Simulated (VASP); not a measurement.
# EuS (Fm-3m) in VASP: settings compared

Aim: see how the results for EuS move with the level of theory and the settings. Levels: PBE, r2SCAN. Tasks: single point.

Everything below comes from runs of VASP 6.6.1. Logs are shortened: lines on timing, memory, paths and dates and some standing lists are left out, and cuts for length are marked.

**Experimental background.**

“Crystal-field mediated electronic transitions of EuS up to 35 GPa”, 2022, pmc:8786971 reports, for a powder of EuS at 300 K: band gap 1.72 eV (optical).

The results are compared with them further down.

## (1) The cell of the first run

Symmetry: Fm-3m, No. 225, cubic system. The conventional cell has a = 5.957 Å, b = 5.957 Å, c = 5.957 Å, α = 90.00°, β = 90.00°, γ = 90.00°. Eu (site symmetry m-3m) has 6 S at 2.98 Å within 3.9 Å. Within 3.9 Å of S (site symmetry m-3m) lie 6 Eu at 2.98 Å.

## (2) Single point, PBE, collinear spin, ferromagnetic start

Contents of INCAR:

```
SYSTEM = EuS
PREC = Accurate ; ENCUT = 600
EDIFF = 1E-6 ; ISMEAR = 0
SIGMA = 0.05 ; LREAL = .False.
LASPH = .True. ; NELM = 200
ALGO = Normal ; ISIF = 2
LWAVE = .False. ; LCHARG = .False.
ISPIN = 2 ; MAGMOM = 7 0
LORBIT = 11 ; LMAXMIX = 6
GGA = PE ; NBANDS = 22
GGA_COMPAT = .False.
```

Contents of KPOINTS:

```
Automatic mesh
0
Gamma
  6 6 6
  0 0 0
```

Contents of POSCAR:

```
EuS
1.0
    0.0000000000      2.9785000000      2.9785000000
    2.9785000000      0.0000000000      2.9785000000
    2.9785000000      2.9785000000      0.0000000000
Eu S
1 1
Direct
    0.0000000000      0.0000000000      0.0000000000
    0.5000000000      0.5000000000      0.5000000000
```

Potentials or basis: VASP PAW PBE potentials, release 64 (Eu, S).

Run with:

```bash
> cat potpaw_PBE.64/Eu/POTCAR potpaw_PBE.64/S/POTCAR > POTCAR
> mpirun -np 1 vasp_std > vasp.out
```

OUTCAR:

```text
SYSTEM = EuS
   PREC = Accurate
   ENCUT = 600
   EDIFF = 1E-6
   ISMEAR = 0
   LREAL = .False.
   LASPH = .True.
   NELM = 200
   ISIF = 2
   ISPIN = 2
   LORBIT = 11
   GGA = PE

 ion  position               nearest neighbor table
   1  0.000  0.000  0.000-   2 2.98   2 2.98   2 2.98   2 2.98   2 2.98   2 2.98
   2  0.500  0.500  0.500-   1 2.98   1 2.98   1 2.98   1 2.98   1 2.98   1 2.98

  LATTYP: Found a face centered cubic cell.
 ALAT       =     5.9570000000

  Lattice vectors:

 A1 = (   0.0000000000,   2.9785000000,   2.9785000000)
 A2 = (   2.9785000000,   0.0000000000,   2.9785000000)
 A3 = (   2.9785000000,   2.9785000000,   0.0000000000)

Analysis of symmetry for initial positions (statically):
=====================================================================
 Subroutine PRICEL returns:
 Original cell was already a primitive cell.

 Routine SETGRP: Setting up the symmetry group for a
 face centered cubic supercell.

 Subroutine GETGRP returns: Found 48 space group operations
 (whereof 48 operations were pure point group operations)
 out of a pool of 48 trial point group operations.

The static configuration has the point symmetry O_h .

Analysis of symmetry for dynamics (positions and initial velocities):
=====================================================================
 Subroutine PRICEL returns:
 Original cell was already a primitive cell.

 Routine SETGRP: Setting up the symmetry group for a
 face centered cubic supercell.

 Subroutine GETGRP returns: Found 48 space group operations
 (whereof 48 operations were pure point group operations)
 out of a pool of 48 trial point group operations.

The dynamic configuration has the point symmetry O_h .

Analysis of structural, dynamic, and magnetic symmetry:
=====================================================================
 Subroutine PRICEL returns:
 Original cell was already a primitive cell.

 Routine SETGRP: Setting up the symmetry group for a
 face centered cubic supercell.

 Subroutine GETGRP returns: Found 48 space group operations
 (whereof 48 operations were pure point group operations)
 out of a pool of 48 trial point group operations.

The overall configuration has the point symmetry O_h .

 Subroutine INISYM returns: Found 48 space group operations
 (whereof 48 operations are pure point group operations),
 and found     1 'primitive' translations

----------------------------------------------------------------------------------------

                                     Primitive cell

  volume of cell :      52.8473

  direct lattice vectors                    reciprocal lattice vectors
     0.000000000  2.978500000  2.978500000    -0.167869733  0.167869733  0.167869733
     2.978500000  0.000000000  2.978500000     0.167869733 -0.167869733  0.167869733
     2.978500000  2.978500000  0.000000000     0.167869733  0.167869733 -0.167869733

  length of vectors
     4.212235096  4.212235096  4.212235096     0.290758907  0.290758907  0.290758907

  position of ions in fractional coordinates (direct lattice)
     0.000000000  0.000000000  0.000000000
     0.500000000  0.500000000  0.500000000

  ion indices of the primitive-cell ions
   primitive index   ion index
                 1           1
                 2           2

----------------------------------------------------------------------------------------

 KPOINTS: Automatic mesh

Automatic generation of k-mesh.
 Grid dimensions read from file:
 generate k-points for:    6    6    6

 Generating k-lattice:

  Cartesian coordinates                     Fractional coordinates (reciprocal lattice)
    -0.027978289  0.027978289  0.027978289     0.166666667  0.000000000  0.000000000
     0.027978289 -0.027978289  0.027978289     0.000000000  0.166666667  0.000000000
     0.027978289  0.027978289 -0.027978289     0.000000000  0.000000000  0.166666667

  Length of vectors
     0.048459818  0.048459818  0.048459818

  Shift w.r.t. Gamma in fractional coordinates (k-lattice)
     0.000000000  0.000000000  0.000000000

 Subroutine IBZKPT returns following result:
 ===========================================

 Found     16 irreducible k-points:

 Following reciprocal coordinates:
            Coordinates               Weight
  0.000000  0.000000  0.000000      1.000000
  0.166667  0.000000  0.000000      8.000000
  0.333333  0.000000  0.000000      8.000000
  0.500000  0.000000  0.000000      4.000000
  0.166667  0.166667  0.000000      6.000000
  0.333333  0.166667  0.000000     24.000000
[... 8 lines left out ...]
 -0.333333  0.333333  0.166667     24.000000
 -0.333333  0.500000  0.166667     12.000000
   k-points           NKPTS =     16   k-points in BZ     NKDIM =     16   number of bands    NBANDS=     22
   number of dos      NEDOS =    301   number of ions     NIONS =      2
   total plane-waves  NPLWV =  46656
   dimension x,y,z NGX =    36 NGY =   36 NGZ =   36
   dimension x,y,z NGXF=    72 NGYF=   72 NGZF=   72
   ions per type =               1   1
   NGX,Y,Z   is equivalent  to a cutoff of  14.21, 14.21, 14.21 a.u.
   NGXF,Y,Z  is equivalent  to a cutoff of  28.42, 28.42, 28.42 a.u.
 SYSTEM =  EuS
   PREC   = accura    normal or accurate (medium, high low for compatibility)
   ISTART =      0    job   : 0-new  1-cont  2-samecut
   ICHARG =      2    charge: 1-file 2-atom 10-const
   ISPIN  =      2    spin polarized calculation?
   LNONCOLLINEAR =      F non collinear calculations
   LSORBIT =      F    spin-orbit coupling
   LASPH  =      T    aspherical Exc in radial PAW
   ENCUT  =  600.0 eV  44.10 Ry    6.64 a.u.   8.41  8.41  8.41*2*pi/ulx,y,z
   NELM   =    200;   NELMIN=  2; NELMDL= -5     # of ELM steps
   EDIFF  = 0.1E-05   stopping-criterion for ELM
   LREAL  =      F    real-space projection
   EDIFFG = 0.1E-04   stopping-criterion for IOM
   NSW    =      0    number of steps for IOM
   IBRION =     -1    ionic relax: 0-MD 1-quasi-New 2-CG
   NFREE  =      0    steps in history (QN), initial steepest desc. (CG)
   ISIF   =      2    stress and relaxation
   ISYM   =      2    0-nonsym 1-usesym 2-fastsym
   POTIM  = 0.5000    time-step for ionic-motion
   TEBEG  =    0.0;   TEEND  =   0.0 temperature during run
   PSTRESS=    0.0 pullay stress
   NELECT =      23.0000    total number of electrons
   NUPDOWN=      -1.0000    fix difference up-down
   EMIN   =  10.00;   EMAX   =-10.00  energy-range for DOS
   EFERMI =   0.00;   METHOD = LEGACY
   ISMEAR =     0;   SIGMA  =   0.05  broadening in eV -4-tet -1-fermi 0-gaus
   EFERMI_NEDOS =   21; number of points for ismear=-14 and -15
   IALGO  =     38    algorithm
   IMIX   =      4    mixing-type and parameters
     AMIX     =   0.40;   BMIX     =  1.00
     AMIX_MAG =   1.60;   BMIX_MAG =  1.00
  volume/ion in A,a.u.               =      26.42       178.32
  Fermi-wavevector in a.u.,A,eV,Ry     =   1.240633  2.344456 20.941667  1.539169
  Thomas-Fermi vector in A             =   2.375065
   LORBIT       =     11    0 simple, 1 ext, 2 COOP (PROOUT), +10 PAW based schemes
   GGA     = PE    functional components
   LHFCALC =     F    Hartree Fock is set to
   AEXX    =    0.0000 exact exchange contribution
   IVDW    =     0    specifies the selected vdW correction
   LEPSILON=     F    determine dielectric tensor
   LRPA    =     F    only Hartree local field effects (RPA)
 spin polarized calculation
 Gauss-broadening in eV      SIGMA  =   0.05
  energy-cutoff  :      600.00
  volume of cell :       52.85
 maximum number of plane-waves:      1807
 NGX is ok and might be reduce to    36

 number of electron      22.9999997 magnetization       6.9723755

 Free energy of the ion-electron system (eV)
  ---------------------------------------------------
  ext. energy  EPLUGINS =         0.00000000
  ---------------------------------------------------
  free energy    TOTEN  =       -19.90077123 eV

  energy without entropy =      -19.89905416  energy(sigma->0) =      -19.89991269

 E-fermi :   4.2302     XC(G=0):  -9.6373

 val. band max:        4.2254323628   @ k =   0.1667   0.1667   0.0000
 cond. band min:       4.3484837145   @ k =   0.0000   0.0000   0.0000
 fundamental gap:      0.1230513517
 Fermi energy:         4.2301858622

 spin component 1

 k-point     1 :       0.0000    0.0000    0.0000
  band No.  band energies     occupation
      1     -37.2212      1.00000
      2     -15.9320      1.00000
      3     -15.9320      1.00000
      4     -15.9320      1.00000
      5      -9.1827      1.00000
      6       1.5202      1.00000
[... 14 lines left out ...]
     21       6.2315      0.00000
     22      11.6616      0.00000

 k-point     2 :       0.1667    0.0000    0.0000
  band No.  band energies     occupation
      1     -37.2179      1.00000
      2     -16.0188      1.00000
      3     -15.9383      1.00000
      4     -15.9383      1.00000
      5      -8.9804      1.00000
      6       0.6450      1.00000
[... 14 lines left out ...]
     21       7.1814      0.00000
     22      12.6308      0.00000

 k-point     3 :       0.3333    0.0000    0.0000
  band No.  band energies     occupation
      1     -37.2115      1.00000
      2     -16.1828      1.00000
      3     -15.9508      1.00000
      4     -15.9508      1.00000
      5      -8.5634      1.00000
      6      -0.5830      1.00000
[... 14 lines left out ...]
     21       9.1134      0.00000
     22      12.1561      0.00000
[... 276 lines left out ...]
 k-point    15 :      -0.3333    0.3333    0.1667
  band No.  band energies     occupation
      1     -37.2051      1.00000
      2     -16.1599      1.00000
      3     -16.0613      1.00000
      4     -16.0033      1.00000
      5      -8.5464      1.00000
      6      -0.2498      1.00000
[... 14 lines left out ...]
     21      11.0579      0.00000
     22      11.4120      0.00000

 k-point    16 :      -0.3333    0.5000    0.1667
  band No.  band energies     occupation
      1     -37.2041      1.00000
      2     -16.1303      1.00000
      3     -16.0601      1.00000
      4     -16.0433      1.00000
      5      -8.6588      1.00000
      6       0.3506      1.00000
[... 14 lines left out ...]
     21       9.7911      0.00000
     22      11.9256      0.00000
 Fermi energy:         4.2301858622

 spin component 2

 k-point     1 :       0.0000    0.0000    0.0000
  band No.  band energies     occupation
      1     -34.1381      1.00000
      2     -13.6773      1.00000
      3     -13.6773      1.00000
      4     -13.6773      1.00000
      5      -9.1797      1.00000
      6       1.6680      1.00000
[... 14 lines left out ...]
     21       9.0236      0.00000
     22      12.8198      0.00000

 k-point     2 :       0.1667    0.0000    0.0000
  band No.  band energies     occupation
      1     -34.1336      1.00000
      2     -13.8176      1.00000
      3     -13.6846      1.00000
      4     -13.6846      1.00000
      5      -8.9382      1.00000
      6       0.8268      1.00000
[... 14 lines left out ...]
     21       9.1185      0.00000
     22      13.7192      0.00000

 k-point     3 :       0.3333    0.0000    0.0000
  band No.  band energies     occupation
      1     -34.1245      1.00000
      2     -14.0684      1.00000
      3     -13.6992      1.00000
      4     -13.6992      1.00000
      5      -8.4656      1.00000
      6      -0.3582      1.00000
[... 14 lines left out ...]
     21      10.1108      0.00000
     22      13.1616      0.00000
[... 276 lines left out ...]
 k-point    15 :      -0.3333    0.3333    0.1667
  band No.  band energies     occupation
      1     -34.1157      1.00000
      2     -14.0151      1.00000
      3     -13.8500      1.00000
      4     -13.7748      1.00000
      5      -8.5107      1.00000
      6      -0.0309      1.00000
[... 14 lines left out ...]
     21      11.9747      0.00000
     22      12.2999      0.00000

 k-point    16 :      -0.3333    0.5000    0.1667
  band No.  band energies     occupation
      1     -34.1143      1.00000
      2     -13.9433      1.00000
      3     -13.8489      1.00000
      4     -13.8452      1.00000
      5      -8.6643      1.00000
      6       0.5512      1.00000
[... 14 lines left out ...]
     21      10.6048      0.00000
     22      12.8860      0.00000

------------------------ aborting loop because EDIFF is reached ----------------------------------------

  FORCE on cell =-STRESS in cart. coord.  units (eV):
  Direction    XX          YY          ZZ          XY          YZ          ZX
  --------------------------------------------------------------------------------------
  -------------------------------------------------------------------------------------
  Total       -0.9226023     -0.9226023     -0.9226023      0.0000000     -0.0000000      0.0000000
  in kB      -27.9706340    -27.9706340    -27.9706340      0.0000000     -0.0000000      0.0000000
  external PRESSURE =     -27.9706340 kB  Pullay stress =       0.0000000 kB

 VOLUME and BASIS-vectors are now :
 -----------------------------------------------------------------------------
  energy-cutoff  :      600.00
  volume of cell :       52.85
      direct lattice vectors                 reciprocal lattice vectors
     0.000000000  2.978500000  2.978500000    -0.167869733  0.167869733  0.167869733
     2.978500000  0.000000000  2.978500000     0.167869733 -0.167869733  0.167869733
     2.978500000  2.978500000  0.000000000     0.167869733  0.167869733 -0.167869733

 POSITION                                       TOTAL-FORCE (eV/Angst)
 -----------------------------------------------------------------------------------
      0.00000      0.00000      0.00000         0.000000     -0.000000      0.000000
      2.97850      2.97850      2.97850        -0.000000      0.000000     -0.000000
 -----------------------------------------------------------------------------------
    total drift:                                0.000000      0.000000      0.000000

  FREE ENERGIE OF THE ION-ELECTRON SYSTEM (eV)
  ---------------------------------------------------
  free  energy   TOTEN  =       -19.9007712261 eV

  energy  without entropy=      -19.8990541573  energy(sigma->0) =      -19.89991269

 total charge

# of ion       s       p       d       f       tot
--------------------------------------------------
    1        2.027   5.756   0.306   6.654  14.743
    2        1.316   2.429   0.000   0.000   3.745
--------------------------------------------------
tot          3.343   8.186   0.306   6.654  18.488

 magnetization (x)

# of ion       s       p       d       f       tot
--------------------------------------------------
    1       -0.015  -0.113   0.091   6.623   6.586
    2       -0.007  -0.066   0.000   0.000  -0.073
--------------------------------------------------
tot         -0.022  -0.179   0.091   6.623   6.513
```

It took 78 s on 1 thread of Intel Xeon Platinum 8488C (Sapphire Rapids), shared host; peak memory 0.27 GiB.

Results:

```
Free energy                                           : -19.9008 eV
Pressure                                              : -2.8 GPa
Band gap on the k mesh                                : zero (filled and empty bands overlap)
Net moment                                            : 6.97 μB per cell
Site moments                                          : Eu +6.59; S -0.07 μB
Valence electrons inside the program's atomic spheres : Eu 14.74; S 3.75
```

Levels at points of the mesh, in eV from the Fermi level:
Spin up:
```csv
k point,band 12,band 13,band 14,band 15,band 16,band 17,band 18,band 19
"(0.00, 0.00, 0.00)",-0.20,0.12,0.12,0.12,0.86,1.13,1.13,1.13
"(0.50, 0.00, 0.00)",-0.24,-0.24,-0.20,-0.19,3.00,3.27,3.70,3.70
"(0.50, 0.50, 0.00)",-0.25,-0.25,-0.21,-0.03,-0.03,3.14,3.28,4.57
```
Spin down:
```
           k point  band 5  band 6  band 7  band 8  band 9  band 10  band 11  band 12
(0.00, 0.00, 0.00)  -13.41   -2.56   -2.56   -2.56    1.48     1.90     1.90     1.90
(0.50, 0.00, 0.00)  -12.46   -5.08   -3.69   -3.69    2.91     4.09     4.15     4.15
(0.50, 0.50, 0.00)  -13.07   -3.70   -2.91   -2.91   -0.09     3.98     4.00     4.31
```

Caveat: spin-orbit coupling is left out, which moves the levels of the heavy elements; a cell with one magnetic atom can't hold antiferromagnetic order, which such compounds often take; semilocal functionals describe open f shells poorly, which spoils levels, moments and volumes.

## (3) Single point, r2SCAN

This run uses another cell than the first one, of 25.33 Å³/atom.

Contents of POSCAR:

```
EuS
1.0
    0.0000000000      2.9366767987      2.9366767987
    2.9366767987      0.0000000000      2.9366767987
    2.9366767987      2.9366767987      0.0000000000
Eu S
1 1
Direct
    0.0000000000      0.0000000000      0.0000000000
    0.5000000000      0.5000000000      0.5000000000
```

Contents of INCAR.step1:

```
PREC = Accurate
ENCUT = 800
ISMEAR = 0
SIGMA = 0.05
LREAL = False
LASPH = True
NELM = 200
NBANDS = 18
GGA = PE
ALGO = Normal
EDIFF = 1E-5
LWAVE = True
LCHARG = False
GGA_COMPAT = False
LMAXMIX = 6
```

Contents of INCAR.step2:

```
PREC = Accurate
ENCUT = 800
EDIFF = 1E-6
ISMEAR = 0
SIGMA = 0.05
LREAL = False
LASPH = True
NELM = 200
ALGO = Normal
ISIF = 2
LWAVE = False
LCHARG = True
METAGGA = R2SCAN
LMIXTAU = True
LELF = True
LVHAR = True
NBANDS = 18
ISTART = 1
GGA_COMPAT = False
LMAXMIX = 6
```

Contents of KPOINTS:

```
regular mesh
0
Gamma
  10 10 10
```

Potentials or basis: VASP PAW PBE potentials, release 64 (Eu, S).

Run with:

```bash
> cat potpaw_PBE.64/Eu/POTCAR potpaw_PBE.64/S/POTCAR > POTCAR
> cp INCAR.step1 INCAR
> mpirun -np 1 vasp_std > vasp.out
> cp INCAR.step2 INCAR
> mpirun -np 1 vasp_std > vasp.out
```

Run time: 6.2 min. Hardware: 1 thread of Intel Xeon Platinum 8488C (Sapphire Rapids), shared host; peak memory 0.34 GiB.

It converged, with:

```yaml
Free_energy: -44.8136 eV
Pressure: -6.6 GPa
Band_gap_on_the_k_mesh: zero (an odd number of electrons rules out a gap without spin polarisation)
```

Levels at points of the mesh, in eV from the Fermi level:
| k point | band 8 | band 9 | band 10 | band 11 | band 12 | band 13 | band 14 | band 15 |
| --- | --- | --- | --- | --- | --- | --- | --- | --- |
| (0.00, 0.00, 0.00) | -3.52 | -1.23 | -1.23 | -1.23 | 0.49 | 0.49 | 0.49 | 0.86 |
| (0.50, 0.00, 0.00) | -4.73 | -1.34 | -1.34 | -1.22 | 0.03 | 0.14 | 0.14 | 1.10 |
| (0.50, 0.50, 0.00) | -3.93 | -1.32 | -1.18 | -1.18 | -1.13 | 0.11 | 0.28 | 0.28 |

Caveat: the cell stands under tension; the PAW data sets were made with another functional, which shifts forces and pressure a little; spin-orbit coupling is left out, which moves the levels of the heavy elements; an odd number of electrons without spin polarisation forces a metal; a magnetic or distorted state may lie lower; the run has no spin polarisation; semilocal functionals describe open f shells poorly, which spoils levels, moments and volumes. With open d or f shells a metallic result of r2SCAN can be an artefact of self-interaction; +U or a hybrid may open a gap.

(Part 1 of 2 ends here.)

The gap in the log of VASP goes by the Fermi energy; the results here count the filled bands.